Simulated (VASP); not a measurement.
# Sn4C (I-43m) in VASP: further runs

The runs below take Sn4C through single point, with PBE.

Program: VASP 6.6.1. These are calculated values, not measurements. Logs are shortened: lines on timing, memory, paths and dates and some standing lists are left out, and cuts for length are marked.

## (1) The cell of the first run

The structure is cubic, space group I-43m (No. 217). The conventional cell has a = 6.371 Å, b = 6.371 Å, c = 6.371 Å, α = 90.00°, β = 90.00°, γ = 90.00°. Sn (site symmetry 3m) has 1 C at 2.23 Å within 3.0 Å. C (site symmetry -43m) has 4 Sn at 2.23 Å within 3.0 Å.

The cell was generated, and may not be a known phase.

## (2) Single point, PBE

INCAR reads:

```
SYSTEM = Sn4C
ALGO = Normal
EDIFF = 1E-6
ENCUT = 600
GGA = PE
GGA_COMPAT = .False.
ISIF = 2
ISMEAR = 0
LASPH = .True.
LCHARG = .True.
LELF = .True.
LREAL = .False.
LVHAR = .True.
LWAVE = .False.
NBANDS = 38
NELM = 120
PREC = Accurate
SIGMA = 0.2
```

KPOINTS reads:

```
k-points
0
Gamma
  3 3 3
  0 0 0
```

POSCAR reads:

```
Sn4C
1.0
   -3.1855957858      3.1855957858      3.1855957858
    3.1855957858     -3.1855957858      3.1855957858
    3.1855957858      3.1855957858     -3.1855957858
Sn C
4 1
Direct
    0.0000000000      0.0000000000      0.5952109657
    0.5952109657      0.0000000000      0.0000000000
    0.0000000000      0.5952109657      0.0000000000
    0.4047890343      0.4047890343      0.4047890343
    0.0000000000      0.0000000000      0.0000000000
```

Potentials or basis: VASP PAW PBE potentials, release 64 (Sn_d, C).

Command:

```sh
cat potpaw_PBE.64/Sn_d/POTCAR potpaw_PBE.64/C/POTCAR > POTCAR
mpirun -np 1 vasp_std > vasp.out
```

OUTCAR:

```text
SYSTEM = Sn4C
   EDIFF = 1E-6
   ENCUT = 600
   GGA = PE
   ISIF = 2
   ISMEAR = 0
   LASPH = .True.
   LREAL = .False.
   NELM = 120
   PREC = Accurate

 ion  position               nearest neighbor table
   1  0.000  0.000  0.595-   5 2.23   3 3.30   4 3.30   2 3.30   2 3.30   3 3.30   4 3.30   3 3.65
                             4 3.65   2 3.65
   2  0.595  0.000  0.000-   5 2.23   1 3.30   4 3.30   3 3.30   4 3.30   1 3.30   3 3.30   3 3.65
                             4 3.65   1 3.65
   3  0.000  0.595  0.000-   5 2.23   1 3.30   4 3.30   2 3.30   1 3.30   2 3.30   4 3.30   2 3.65
                             4 3.65   1 3.65
   4  0.405  0.405  0.405-   5 2.23   3 3.30   2 3.30   1 3.30   2 3.30   3 3.30   1 3.30   1 3.65
                             3 3.65   2 3.65
   5  0.000  0.000  0.000-   1 2.23   2 2.23   3 2.23   4 2.23

  LATTYP: Found a body centered cubic cell.
 ALAT       =     6.3711915716

  Lattice vectors:

 A1 = (  -3.1855957858,   3.1855957858,   3.1855957858)
 A2 = (   3.1855957858,  -3.1855957858,   3.1855957858)
 A3 = (   3.1855957858,   3.1855957858,  -3.1855957858)

Analysis of symmetry for initial positions (statically):
=====================================================================
 Subroutine PRICEL returns:
 Original cell was already a primitive cell.

 Routine SETGRP: Setting up the symmetry group for a
 body centered cubic supercell.

 Subroutine GETGRP returns: Found 24 space group operations
 (whereof 24 operations were pure point group operations)
 out of a pool of 48 trial point group operations.

The static configuration has the point symmetry T_d .

Analysis of symmetry for dynamics (positions and initial velocities):
=====================================================================
 Subroutine PRICEL returns:
 Original cell was already a primitive cell.

 Routine SETGRP: Setting up the symmetry group for a
 body centered cubic supercell.

 Subroutine GETGRP returns: Found 24 space group operations
 (whereof 24 operations were pure point group operations)
 out of a pool of 48 trial point group operations.

The dynamic configuration has the point symmetry T_d .

 Subroutine INISYM returns: Found 24 space group operations
 (whereof 24 operations are pure point group operations),
 and found     1 'primitive' translations

----------------------------------------------------------------------------------------

                                     Primitive cell

  volume of cell :     129.3100

  direct lattice vectors                    reciprocal lattice vectors
    -3.185595786  3.185595786  3.185595786     0.000000000  0.156956511  0.156956511
     3.185595786 -3.185595786  3.185595786     0.156956511  0.000000000  0.156956511
     3.185595786  3.185595786 -3.185595786     0.156956511  0.156956511  0.000000000

  length of vectors
     5.517613753  5.517613753  5.517613753     0.221970027  0.221970027  0.221970027

  position of ions in fractional coordinates (direct lattice)
     0.000000000  0.000000000  0.595210966
     0.595210966  0.000000000  0.000000000
     0.000000000  0.595210966  0.000000000
     0.404789034  0.404789034  0.404789034
     0.000000000  0.000000000  0.000000000

  ion indices of the primitive-cell ions
   primitive index   ion index
                 1           1
                 2           2
                 3           3
                 4           4
                 5           5

----------------------------------------------------------------------------------------

 KPOINTS: k-points

Automatic generation of k-mesh.
 Grid dimensions read from file:
 generate k-points for:    3    3    3

 Generating k-lattice:

  Cartesian coordinates                     Fractional coordinates (reciprocal lattice)
     0.000000000  0.052318837  0.052318837     0.333333333  0.000000000  0.000000000
     0.052318837  0.000000000  0.052318837     0.000000000  0.333333333  0.000000000
     0.052318837  0.052318837  0.000000000     0.000000000  0.000000000  0.333333333

  Length of vectors
     0.073990009  0.073990009  0.073990009

  Shift w.r.t. Gamma in fractional coordinates (k-lattice)
     0.000000000  0.000000000  0.000000000

 Subroutine IBZKPT returns following result:
 ===========================================

 Found      4 irreducible k-points:

 Following reciprocal coordinates:
            Coordinates               Weight
  0.000000  0.000000  0.000000      1.000000
  0.333333  0.000000  0.000000     12.000000
  0.333333  0.333333  0.000000      8.000000
 -0.333333  0.333333  0.333333      6.000000
   k-points           NKPTS =      4   k-points in BZ     NKDIM =      4   number of bands    NBANDS=     38
   number of dos      NEDOS =    301   number of ions     NIONS =      5
   total plane-waves  NPLWV = 110592
   dimension x,y,z NGX =    48 NGY =   48 NGZ =   48
   dimension x,y,z NGXF=    96 NGYF=   96 NGZF=   96
   ions per type =               4   1
   NGX,Y,Z   is equivalent  to a cutoff of  14.46, 14.46, 14.46 a.u.
   NGXF,Y,Z  is equivalent  to a cutoff of  28.92, 28.92, 28.92 a.u.
 SYSTEM =  Sn4C
   PREC   = accura    normal or accurate (medium, high low for compatibility)
   ISTART =      0    job   : 0-new  1-cont  2-samecut
   ICHARG =      2    charge: 1-file 2-atom 10-const
   ISPIN  =      1    spin polarized calculation?
   LNONCOLLINEAR =      F non collinear calculations
   LSORBIT =      F    spin-orbit coupling
   LASPH  =      T    aspherical Exc in radial PAW
   ENCUT  =  600.0 eV  44.10 Ry    6.64 a.u.  11.02 11.02 11.02*2*pi/ulx,y,z
   NELM   =    120;   NELMIN=  2; NELMDL= -5     # of ELM steps
   EDIFF  = 0.1E-05   stopping-criterion for ELM
   LREAL  =      F    real-space projection
[... 7 lines left out ...]
   TEBEG  =    0.0;   TEEND  =   0.0 temperature during run
   PSTRESS=    0.0 pullay stress
   NELECT =      60.0000    total number of electrons
   NUPDOWN=      -1.0000    fix difference up-down
   EMIN   =  10.00;   EMAX   =-10.00  energy-range for DOS
   EFERMI =   0.00;   METHOD = LEGACY
   ISMEAR =     0;   SIGMA  =   0.20  broadening in eV -4-tet -1-fermi 0-gaus
   EFERMI_NEDOS =   21; number of points for ismear=-14 and -15
   IALGO  =     38    algorithm
   IMIX   =      4    mixing-type and parameters
     AMIX     =   0.40;   BMIX     =  1.00
     AMIX_MAG =   1.60;   BMIX_MAG =  1.00
  volume/ion in A,a.u.               =      25.86       174.53
  Fermi-wavevector in a.u.,A,eV,Ry     =   1.267403  2.395044 21.855164  1.606309
  Thomas-Fermi vector in A             =   2.400552
   LORBIT       =      0    0 simple, 1 ext, 2 COOP (PROOUT), +10 PAW based schemes
   GGA     = PE    functional components
   LHFCALC =     F    Hartree Fock is set to
   AEXX    =    0.0000 exact exchange contribution
   IVDW    =     0    specifies the selected vdW correction
   LEPSILON=     F    determine dielectric tensor
   LRPA    =     F    only Hartree local field effects (RPA)
 non-spin polarized calculation
 Gauss-broadening in eV      SIGMA  =   0.20
  energy-cutoff  :      600.00
  volume of cell :      129.31
 maximum number of plane-waves:      4333
 NGX is ok and might be reduce to    48

 number of electron      60.0000018 magnetization

 Free energy of the ion-electron system (eV)
  ---------------------------------------------------
  ext. energy  EPLUGINS =         0.00000000
  ---------------------------------------------------
  free energy    TOTEN  =       -21.97165617 eV

  energy without entropy =      -21.95164805  energy(sigma->0) =      -21.96165211

 E-fermi :   6.0755     XC(G=0):  -9.8372

 val. band max:        5.8767128606   @ k =   0.3333   0.0000   0.0000
 cond. band min:       7.5177452412   @ k =   0.3333   0.0000   0.0000
 fundamental gap:      1.6410323806
 Fermi energy:         6.0755030564

 k-point     1 :       0.0000    0.0000    0.0000
  band No.  band energies     occupation
      1     -14.8860      2.00000
      2     -14.8860      2.00000
      3     -14.8438      2.00000
      4     -14.8228      2.00000
      5     -14.8228      2.00000
      6     -14.8228      2.00000
[... 30 lines left out ...]
     37      13.1189      0.00000
     38      13.1189      0.00000

 k-point     2 :       0.3333    0.0000    0.0000
  band No.  band energies     occupation
      1     -14.8770      2.00000
      2     -14.8646      2.00000
      3     -14.8470      2.00000
      4     -14.8438      2.00000
      5     -14.8162      2.00000
      6     -14.8070      2.00000
[... 30 lines left out ...]
     37      11.9019      0.00000
     38      12.5121      0.00000

 k-point     3 :       0.3333    0.3333    0.0000
  band No.  band energies     occupation
      1     -14.8553      2.00000
      2     -14.8553      2.00000
      3     -14.8423      2.00000
      4     -14.8385      2.00000
      5     -14.8239      2.00000
      6     -14.8239      2.00000
[... 30 lines left out ...]
     37      10.1809      0.00000
     38      11.4417      0.00000

 k-point     4 :      -0.3333    0.3333    0.3333
  band No.  band energies     occupation
      1     -14.8705      2.00000
      2     -14.8584      2.00000
      3     -14.8584      2.00000
      4     -14.8493      2.00000
      5     -14.8222      2.00000
      6     -14.8222      2.00000
[... 30 lines left out ...]
     37      11.9560      0.00000
     38      12.6307      0.00000

------------------------ aborting loop because EDIFF is reached ----------------------------------------

  FORCE on cell =-STRESS in cart. coord.  units (eV):
  Direction    XX          YY          ZZ          XY          YZ          ZX
  --------------------------------------------------------------------------------------
  -------------------------------------------------------------------------------------
  Total       -0.6507955     -0.6507955     -0.6507955     -0.0000000     -0.0000000      0.0000000
  in kB       -8.0634908     -8.0634908     -8.0634908     -0.0000000     -0.0000000      0.0000000
  external PRESSURE =      -8.0634908 kB  Pullay stress =       0.0000000 kB

 VOLUME and BASIS-vectors are now :
 -----------------------------------------------------------------------------
  energy-cutoff  :      600.00
  volume of cell :      129.31
      direct lattice vectors                 reciprocal lattice vectors
    -3.185595786  3.185595786  3.185595786     0.000000000  0.156956511  0.156956511
     3.185595786 -3.185595786  3.185595786     0.156956511  0.000000000  0.156956511
     3.185595786  3.185595786 -3.185595786     0.156956511  0.156956511  0.000000000

 POSITION                                       TOTAL-FORCE (eV/Angst)
 -----------------------------------------------------------------------------------
      1.89610      1.89610     -1.89610         0.021984      0.021984     -0.021984
     -1.89610      1.89610      1.89610        -0.021984      0.021984      0.021984
      1.89610     -1.89610      1.89610         0.021984     -0.021984      0.021984
      1.28949      1.28949      1.28949        -0.021984     -0.021984     -0.021984
      0.00000      0.00000      0.00000         0.000000      0.000000     -0.000000
 -----------------------------------------------------------------------------------
    total drift:                               -0.000000     -0.000000     -0.000000

  FREE ENERGIE OF THE ION-ELECTRON SYSTEM (eV)
  ---------------------------------------------------
  free  energy   TOTEN  =       -21.9716561691 eV

  energy  without entropy=      -21.9516480459  energy(sigma->0) =      -21.96165211
```

Run time: 65 s. Hardware: 1 thread of Intel Xeon (Emerald Rapids), shared host; peak memory 0.3 GiB.

What came out:

| Property | Result |
| --- | --- |
| Free energy | -21.9717 eV |
| Pressure | -0.8 GPa |
| Largest force | 0.038 eV/Å |
| Band gap on the k mesh | zero (bands 30 and 31 overlap by 0.60 eV) |

Forces in eV/Å, atoms in the order of the input:
```
Sn   0.022  0.022 -0.022
Sn  -0.022  0.022  0.022
Sn   0.022 -0.022  0.022
Sn  -0.022 -0.022 -0.022
C    0.000  0.000  0.000
```

Caveat: the k points lie up to 0.46 Å⁻¹ apart, too coarse for converged energies and pressures of a metal; semilocal functionals underestimate gaps, and a narrow one can read as zero; spin-orbit coupling is left out, which moves the levels of the heavy elements.

## (3) Single point, PBE

This run uses another cell than the first one, of 26.60 Å³/atom.

INCAR reads:

```
SYSTEM = Sn4C
PREC = Accurate ; ENCUT = 600
EDIFF = 1E-6 ; ISMEAR = 0
SIGMA = 0.1 ; LREAL = .FALSE.
LASPH = .TRUE. ; NELM = 120
ALGO = Normal ; ISIF = 2
LWAVE = .FALSE. ; LCHARG = .FALSE.
GGA = PE ; NBANDS = 38
GGA_COMPAT = .FALSE.
```

KPOINTS reads:

```
regular mesh
0
G
  4 4 4
  0 0 0
```

POSCAR reads:

```
Sn4C
1.0
   -3.2157718610      3.2157718610      3.2157718610
    3.2157718610     -3.2157718610      3.2157718610
    3.2157718610      3.2157718610     -3.2157718610
Sn C
4 1
Direct
    0.0000000000      0.0000000000      0.6056739849
    0.0000000000      0.6056739849      0.0000000000
    0.6056739849      0.0000000000      0.0000000000
    0.3943260151      0.3943260151      0.3943260151
    0.0000000000      0.0000000000      0.0000000000
```

Potentials or basis: VASP PAW PBE potentials, release 64 (Sn_d, C).

Command:

```sh
cat potpaw_PBE.64/Sn_d/POTCAR potpaw_PBE.64/C/POTCAR > POTCAR
mpirun -np 1 vasp_std > vasp.out
```

OUTCAR:

```text
SYSTEM = Sn4C
   PREC = Accurate
   ENCUT = 600
   EDIFF = 1E-6
   ISMEAR = 0
   LREAL = .FALSE.
   LASPH = .TRUE.
   NELM = 120
   ISIF = 2
   GGA = PE

 ion  position               nearest neighbor table
   1  0.000  0.000  0.606-   5 2.20   2 3.36   4 3.36   3 3.36   2 3.36   3 3.36   4 3.36   3 3.59
                             4 3.59   2 3.59
   2  0.000  0.606  0.000-   5 2.20   1 3.36   4 3.36   3 3.36   1 3.36   3 3.36   4 3.36   3 3.59
                             4 3.59   1 3.59
   3  0.606  0.000  0.000-   5 2.20   1 3.36   4 3.36   2 3.36   4 3.36   1 3.36   2 3.36   2 3.59
                             4 3.59   1 3.59
   4  0.394  0.394  0.394-   5 2.20   2 3.36   3 3.36   1 3.36   2 3.36   3 3.36   1 3.36   1 3.59
                             2 3.59   3 3.59
   5  0.000  0.000  0.000-   1 2.20   2 2.20   3 2.20   4 2.20

  LATTYP: Found a body centered cubic cell.
 ALAT       =     6.4315437220

  Lattice vectors:

 A1 = (  -3.2157718610,   3.2157718610,   3.2157718610)
 A2 = (   3.2157718610,  -3.2157718610,   3.2157718610)
 A3 = (   3.2157718610,   3.2157718610,  -3.2157718610)

Analysis of symmetry for initial positions (statically):
=====================================================================
[... 166 lines left out ...]
 fundamental gap:      0.4832647856
 Fermi energy:         6.4620720823

 k-point     1 :       0.0000    0.0000    0.0000
  band No.  band energies     occupation
      1     -15.1688      2.00000
      2     -15.1688      2.00000
      3     -15.1293      2.00000
      4     -15.1170      2.00000
      5     -15.1170      2.00000
      6     -15.1170      2.00000
[... 317 lines left out ...]
     37      12.6904      0.00000
     38      13.1588      0.00000

------------------------ aborting loop because EDIFF is reached ----------------------------------------

  FORCE on cell =-STRESS in cart. coord.  units (eV):
  Direction    XX          YY          ZZ          XY          YZ          ZX
  --------------------------------------------------------------------------------------
  -------------------------------------------------------------------------------------
  Total        0.0125287      0.0125287      0.0125287      0.0000000      0.0000000     -0.0000000
  in kB        0.1509039      0.1509039      0.1509039      0.0000000      0.0000000     -0.0000000
  external PRESSURE =       0.1509039 kB  Pullay stress =       0.0000000 kB

 VOLUME and BASIS-vectors are now :
 -----------------------------------------------------------------------------
  energy-cutoff  :      600.00
  volume of cell :      133.02
      direct lattice vectors                 reciprocal lattice vectors
    -3.215771861  3.215771861  3.215771861     0.000000000  0.155483667  0.155483667
     3.215771861 -3.215771861  3.215771861     0.155483667  0.000000000  0.155483667
     3.215771861  3.215771861 -3.215771861     0.155483667  0.155483667  0.000000000

 POSITION                                       TOTAL-FORCE (eV/Angst)
 -----------------------------------------------------------------------------------
      1.94771      1.94771     -1.94771         0.010706      0.010706     -0.010706
      1.94771     -1.94771      1.94771         0.010706     -0.010706      0.010706
     -1.94771      1.94771      1.94771        -0.010706      0.010706      0.010706
      1.26806      1.26806      1.26806        -0.010706     -0.010706     -0.010706
      0.00000      0.00000      0.00000         0.000000      0.000000     -0.000000
 -----------------------------------------------------------------------------------
    total drift:                               -0.000000     -0.000000     -0.000000

  FREE ENERGIE OF THE ION-ELECTRON SYSTEM (eV)
  ---------------------------------------------------
  free  energy   TOTEN  =       -21.3731047518 eV

  energy  without entropy=      -21.3647094580  energy(sigma->0) =      -21.36890710
```

OSZICAR:

```text
N       E                     dE             d eps       ncg     rms          rms(c)
DAV:   1     0.632311488893E+03    0.63231E+03   -0.32386E+04   608   0.257E+03
DAV:   2     0.707452136092E+02   -0.56157E+03   -0.55059E+03   608   0.630E+02
DAV:   3    -0.181153110621E+02   -0.88861E+02   -0.86870E+02   676   0.209E+02
DAV:   4    -0.240602461557E+02   -0.59449E+01   -0.58502E+01   702   0.534E+01
DAV:   5    -0.243029675740E+02   -0.24272E+00   -0.24245E+00   714   0.108E+01    0.867E+00
DAV:   6    -0.210681957933E+02    0.32348E+01   -0.11622E+01   844   0.170E+01    0.284E+00
DAV:   7    -0.214360944869E+02   -0.36790E+00   -0.42648E+00   638   0.661E+00    0.245E+00
DAV:   8    -0.213802076807E+02    0.55887E-01   -0.43517E-01   890   0.277E+00    0.995E-01
DAV:   9    -0.213723274364E+02    0.78802E-02   -0.12201E-01   804   0.194E+00    0.177E-01
DAV:  10    -0.213733344259E+02   -0.10070E-02   -0.11655E-02   708   0.911E-01    0.167E-01
DAV:  11    -0.213734209660E+02   -0.86540E-04   -0.22145E-03   810   0.229E-01    0.143E-01
DAV:  12    -0.213731619539E+02    0.25901E-03   -0.28819E-03   764   0.192E-01    0.640E-02
DAV:  13    -0.213731047890E+02    0.57165E-04   -0.49878E-04   738   0.104E-01    0.190E-02
DAV:  14    -0.213731045441E+02    0.24497E-06   -0.60820E-05   662   0.344E-02    0.551E-03
DAV:  15    -0.213731047518E+02   -0.20777E-06   -0.42606E-06   650   0.140E-02
   1 F= -.21373105E+02 E0= -.21368907E+02  d E =-.839529E-02
```

Wall time 62 s (1 thread of Intel Xeon 8481C, shared host); peak memory 0.33 GiB.

Results:

```yaml
Free_energy: -21.3731 eV
Pressure: 0.0 GPa
Largest_force: 0.019 eV/Å
Band_gap_on_the_k_mesh: zero (bands 30 and 31 overlap by 1.76 eV)
```

Forces on the atoms (eV/Å):
```
Sn   0.011  0.011 -0.011
Sn   0.011 -0.011  0.011
Sn  -0.011  0.011  0.011
Sn  -0.011 -0.011 -0.011
C    0.000  0.000  0.000
```

Caveat: spin-orbit coupling is left out, which moves the levels of the heavy elements.

The gap in the log of VASP goes by the Fermi energy; the results here count the filled bands.